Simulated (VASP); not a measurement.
# Sn in VASP: single point with PBE

Aim: the single point of Sn with PBE.

Program: VASP 6.6.1. These are calculated values, not measurements. Logs are shortened: lines on timing, memory, paths and dates and some standing lists are left out, and cuts for length are marked.

## 1. The cell of the first run

The cell holds a sublattice, 1 atom: a = 4.936 Å, b = 4.936 Å, c = 4.936 Å, α = 60.00°, β = 60.00°, γ = 60.00°.

## 2. Single point, PBE

Contents of INCAR:

```
  ALGO = Normal
  EDIFF = 1E-6
  ENCUT = 400
  GGA = PE
  GGA_COMPAT = False
  ISIF = 2
  ISMEAR = 0
  LASPH = True
  LCHARG = True
  LELF = True
  LREAL = False
  LVHAR = True
  LWAVE = False
  NBANDS = 13
  NELM = 120
  PREC = Accurate
  SIGMA = 0.1
```

Contents of KPOINTS:

```
k-points
0
Gamma
  8 8 8
```

Contents of POSCAR:

```
Sn
1.0
    0.0000000000      3.4905000000      3.4905000000
    3.4905000000      0.0000000000      3.4905000000
    3.4905000000      3.4905000000      0.0000000000
Sn
1
Direct
    0.2500000000      0.2500000000      0.2500000000
```

Potentials or basis: VASP PAW PBE potentials, release 64 (Sn_d).

Run with:

```
$ cat potpaw_PBE.64/Sn_d/POTCAR > POTCAR
$ mpirun -np 1 vasp_std > vasp.out
```

OUTCAR:

```text
EDIFF = 1E-6
   ENCUT = 400
   GGA = PE
   ISIF = 2
   ISMEAR = 0
   LASPH = True
   LREAL = False
   NELM = 120
   PREC = Accurate

 ion  position               nearest neighbor table
   1  0.250  0.250  0.250-

  LATTYP: Found a face centered cubic cell.
 ALAT       =     6.9810000000

  Lattice vectors:

 A1 = (   0.0000000000,   3.4905000000,   3.4905000000)
 A2 = (   3.4905000000,   0.0000000000,   3.4905000000)
 A3 = (   3.4905000000,   3.4905000000,   0.0000000000)

Analysis of symmetry for initial positions (statically):
=====================================================================
 Subroutine PRICEL returns:
 Original cell was already a primitive cell.

 Routine SETGRP: Setting up the symmetry group for a
 face centered cubic supercell.

 Subroutine GETGRP returns: Found 48 space group operations
 (whereof 24 operations were pure point group operations)
 out of a pool of 48 trial point group operations.

The static configuration has the point symmetry T_d .
 The point group associated with its full space group is O_h .

Analysis of symmetry for dynamics (positions and initial velocities):
=====================================================================
 Subroutine PRICEL returns:
 Original cell was already a primitive cell.

 Routine SETGRP: Setting up the symmetry group for a
 face centered cubic supercell.

 Subroutine GETGRP returns: Found 48 space group operations
 (whereof 24 operations were pure point group operations)
 out of a pool of 48 trial point group operations.

The dynamic configuration has the point symmetry T_d .
 The point group associated with its full space group is O_h .

 Subroutine INISYM returns: Found 48 space group operations
 (whereof 24 operations are pure point group operations),
 and found     1 'primitive' translations

----------------------------------------------------------------------------------------

                                     Primitive cell

  volume of cell :      85.0536

  direct lattice vectors                    reciprocal lattice vectors
     0.000000000  3.490500000  3.490500000    -0.143245953  0.143245953  0.143245953
     3.490500000  0.000000000  3.490500000     0.143245953 -0.143245953  0.143245953
     3.490500000  3.490500000  0.000000000     0.143245953  0.143245953 -0.143245953

  length of vectors
     4.936312439  4.936312439  4.936312439     0.248109269  0.248109269  0.248109269

  position of ions in fractional coordinates (direct lattice)
     0.250000000  0.250000000  0.250000000

  ion indices of the primitive-cell ions
   primitive index   ion index
                 1           1

----------------------------------------------------------------------------------------

 KPOINTS: k-points

Automatic generation of k-mesh.
 Grid dimensions read from file:
 generate k-points for:    8    8    8

 Generating k-lattice:

  Cartesian coordinates                     Fractional coordinates (reciprocal lattice)
    -0.017905744  0.017905744  0.017905744     0.125000000  0.000000000  0.000000000
     0.017905744 -0.017905744  0.017905744     0.000000000  0.125000000  0.000000000
     0.017905744  0.017905744 -0.017905744     0.000000000  0.000000000  0.125000000

  Length of vectors
     0.031013659  0.031013659  0.031013659

  Shift w.r.t. Gamma in fractional coordinates (k-lattice)
     0.000000000  0.000000000  0.000000000

 Subroutine IBZKPT returns following result:
 ===========================================

 Found     29 irreducible k-points:

 Following reciprocal coordinates:
            Coordinates               Weight
  0.000000  0.000000  0.000000      1.000000
  0.125000  0.000000  0.000000      8.000000
  0.250000  0.000000  0.000000      8.000000
  0.375000  0.000000  0.000000      8.000000
  0.500000  0.000000  0.000000      4.000000
  0.125000  0.125000  0.000000      6.000000
[... 16 lines left out ...]
  0.500000  0.250000  0.125000     48.000000
 -0.375000  0.250000  0.125000     24.000000
 [... further k-points ...]
   k-points           NKPTS =     29   k-points in BZ     NKDIM =     29   number of bands    NBANDS=     13
   number of dos      NEDOS =    301   number of ions     NIONS =      1
   total plane-waves  NPLWV =  32768
   dimension x,y,z NGX =    32 NGY =   32 NGZ =   32
   dimension x,y,z NGXF=    64 NGYF=   64 NGZF=   64
   ions per type =               1
   NGX,Y,Z   is equivalent  to a cutoff of  10.78, 10.78, 10.78 a.u.
   NGXF,Y,Z  is equivalent  to a cutoff of  21.55, 21.55, 21.55 a.u.
 SYSTEM =  unknown system
   PREC   = accura    normal or accurate (medium, high low for compatibility)
   ISTART =      0    job   : 0-new  1-cont  2-samecut
   ICHARG =      2    charge: 1-file 2-atom 10-const
   ISPIN  =      1    spin polarized calculation?
   LNONCOLLINEAR =      F non collinear calculations
   LSORBIT =      F    spin-orbit coupling
   LASPH  =      T    aspherical Exc in radial PAW
   ENCUT  =  400.0 eV  29.40 Ry    5.42 a.u.   8.05  8.05  8.05*2*pi/ulx,y,z
   NELM   =    120;   NELMIN=  2; NELMDL= -5     # of ELM steps
   EDIFF  = 0.1E-05   stopping-criterion for ELM
   LREAL  =      F    real-space projection
   EDIFFG = 0.1E-04   stopping-criterion for IOM
   NSW    =      0    number of steps for IOM
   IBRION =     -1    ionic relax: 0-MD 1-quasi-New 2-CG
   NFREE  =      0    steps in history (QN), initial steepest desc. (CG)
   ISIF   =      2    stress and relaxation
   ISYM   =      2    0-nonsym 1-usesym 2-fastsym
   POTIM  = 0.5000    time-step for ionic-motion
   TEBEG  =    0.0;   TEEND  =   0.0 temperature during run
   PSTRESS=    0.0 pullay stress
   NELECT =      14.0000    total number of electrons
   NUPDOWN=      -1.0000    fix difference up-down
   EMIN   =  10.00;   EMAX   =-10.00  energy-range for DOS
   EFERMI =   0.00;   METHOD = LEGACY
   ISMEAR =     0;   SIGMA  =   0.10  broadening in eV -4-tet -1-fermi 0-gaus
   EFERMI_NEDOS =   21; number of points for ismear=-14 and -15
   IALGO  =     38    algorithm
   IMIX   =      4    mixing-type and parameters
     AMIX     =   0.40;   BMIX     =  1.00
     AMIX_MAG =   1.60;   BMIX_MAG =  1.00
  volume/ion in A,a.u.               =      85.05       573.97
  Fermi-wavevector in a.u.,A,eV,Ry     =   0.897194  1.695452 10.952115  0.804958
  Thomas-Fermi vector in A             =   2.019748
   LORBIT       =      0    0 simple, 1 ext, 2 COOP (PROOUT), +10 PAW based schemes
   GGA     = PE    functional components
   LHFCALC =     F    Hartree Fock is set to
   AEXX    =    0.0000 exact exchange contribution
   IVDW    =     0    specifies the selected vdW correction
   LEPSILON=     F    determine dielectric tensor
   LRPA    =     F    only Hartree local field effects (RPA)
 non-spin polarized calculation
 Gauss-broadening in eV      SIGMA  =   0.10
  energy-cutoff  :      400.00
  volume of cell :       85.05
 maximum number of plane-waves:      1572
   NGX = 17   NGY = 17   NGZ = 17

 number of electron      14.0000016 magnetization

 Free energy of the ion-electron system (eV)
  ---------------------------------------------------
  ext. energy  EPLUGINS =         0.00000000
  ---------------------------------------------------
  free energy    TOTEN  =        -1.73899728 eV

  energy without entropy =       -1.73059637  energy(sigma->0) =       -1.73479682

 E-fermi :  -0.0811     XC(G=0):  -6.0094

 val. band max:       -0.0886177984   @ k =   0.2500   0.0000   0.0000
 cond. band min:      -0.0636102067   @ k =  -0.3750   0.3750   0.1250
 fundamental gap:      0.0250075917
 Fermi energy:        -0.0810944511

 k-point     1 :       0.0000    0.0000    0.0000
  band No.  band energies     occupation
      1     -22.1811      2.00000
      2     -22.1811      2.00000
      3     -22.1811      2.00000
      4     -22.1809      2.00000
      5     -22.1809      2.00000
      6      -7.1604      2.00000
      7       1.5893      0.00000
      8       1.5893      0.00000
      9       1.5893      0.00000
     10       3.6966      0.00000
     11       7.0664      0.00000
     12       7.0664      0.00000
     13       7.0664      0.00000

 k-point     2 :       0.1250    0.0000    0.0000
  band No.  band energies     occupation
      1     -22.1811      2.00000
      2     -22.1811      2.00000
      3     -22.1811      2.00000
      4     -22.1808      2.00000
      5     -22.1808      2.00000
      6      -7.0962      2.00000
      7       0.9351      0.00000
      8       1.5345      0.00000
      9       1.5345      0.00000
     10       4.2708      0.00000
     11       6.5692      0.00000
     12       7.2192      0.00000
     13       7.2192      0.00000

 k-point     3 :       0.2500    0.0000    0.0000
  band No.  band energies     occupation
      1     -22.1812      2.00000
      2     -22.1812      2.00000
      3     -22.1809      2.00000
      4     -22.1803      2.00000
      5     -22.1803      2.00000
      6      -6.9291      2.00000
      7      -0.0886      1.08473
      8       1.4124      0.00000
      9       1.4124      0.00000
     10       4.6905      0.00000
     11       6.7841      0.00000
     12       7.1835      0.00000
     13       7.1835      0.00000
[... 305 lines left out ...]
 k-point    23 :       0.5000    0.2500    0.1250
  band No.  band energies     occupation
      1     -22.1813      2.00000
      2     -22.1809      2.00000
      3     -22.1807      2.00000
      4     -22.1798      2.00000
      5     -22.1796      2.00000
      6      -6.6403      2.00000
      7      -0.6843      2.00000
      8       0.4154      0.00000
      9       1.0317      0.00000
     10       5.4456      0.00000
     11       5.8365      0.00000
     12       6.7418      0.00000
     13       7.9044      0.00000

 k-point    24 :      -0.3750    0.2500    0.1250
  band No.  band energies     occupation
      1     -22.1814      2.00000
      2     -22.1809      2.00000
      3     -22.1803      2.00000
      4     -22.1799      2.00000
      5     -22.1794      2.00000
      6      -6.5694      2.00000
      7      -0.8730      2.00000
      8       0.3222      0.00000
      9       0.9407      0.00000
     10       5.4833      0.00000
     11       5.5883      0.00000
     12       7.6671      0.00000
     13       7.6687      0.00000

 [... further k-points ...]

------------------------ aborting loop because EDIFF is reached ----------------------------------------

  FORCE on cell =-STRESS in cart. coord.  units (eV):
  Direction    XX          YY          ZZ          XY          YZ          ZX
  --------------------------------------------------------------------------------------
  -------------------------------------------------------------------------------------
  Total       -2.1451143     -2.1451143     -2.1451143      0.0000000      0.0000000      0.0000000
  in kB      -40.4080692    -40.4080692    -40.4080692      0.0000000      0.0000000      0.0000000
  external PRESSURE =     -40.4080692 kB  Pullay stress =       0.0000000 kB

 VOLUME and BASIS-vectors are now :
 -----------------------------------------------------------------------------
  energy-cutoff  :      400.00
  volume of cell :       85.05
      direct lattice vectors                 reciprocal lattice vectors
     0.000000000  3.490500000  3.490500000    -0.143245953  0.143245953  0.143245953
     3.490500000  0.000000000  3.490500000     0.143245953 -0.143245953  0.143245953
     3.490500000  3.490500000  0.000000000     0.143245953  0.143245953 -0.143245953

 POSITION                                       TOTAL-FORCE (eV/Angst)
 -----------------------------------------------------------------------------------
      1.74525      1.74525      1.74525         0.000000      0.000000     -0.000000
 -----------------------------------------------------------------------------------
    total drift:                               -0.000000     -0.000000      0.000000

  FREE ENERGIE OF THE ION-ELECTRON SYSTEM (eV)
  ---------------------------------------------------
  free  energy   TOTEN  =        -1.7389972836 eV

  energy  without entropy=       -1.7305963658  energy(sigma->0) =       -1.73479682
```

Run time: 32 s. Hardware: 1 thread of Intel Xeon 8259CL, shared host; peak memory 0.17 GiB.

What came out:

* Free energy: -1.7390 eV
* Pressure: -4.0 GPa
* Band gap on the k mesh: zero (bands 7 and 8 overlap by 1.91 eV)

Levels at points of the mesh, in eV from the Fermi level:
```
           k point  band 5  band 6  band 7  band 8  band 9  band 10
(0.00, 0.00, 0.00)  -22.10   -7.08    1.67    1.67    1.67     3.78
(0.50, 0.00, 0.00)  -22.10   -6.57   -1.08    1.34    1.34     4.56
(0.50, 0.50, 0.00)  -22.10   -6.40   -0.83    0.67    0.67     3.92
```

Caveat: spin-orbit coupling is left out, which moves the levels of the heavy elements.

The gap in the log of VASP goes by the Fermi energy; the results here count the filled bands.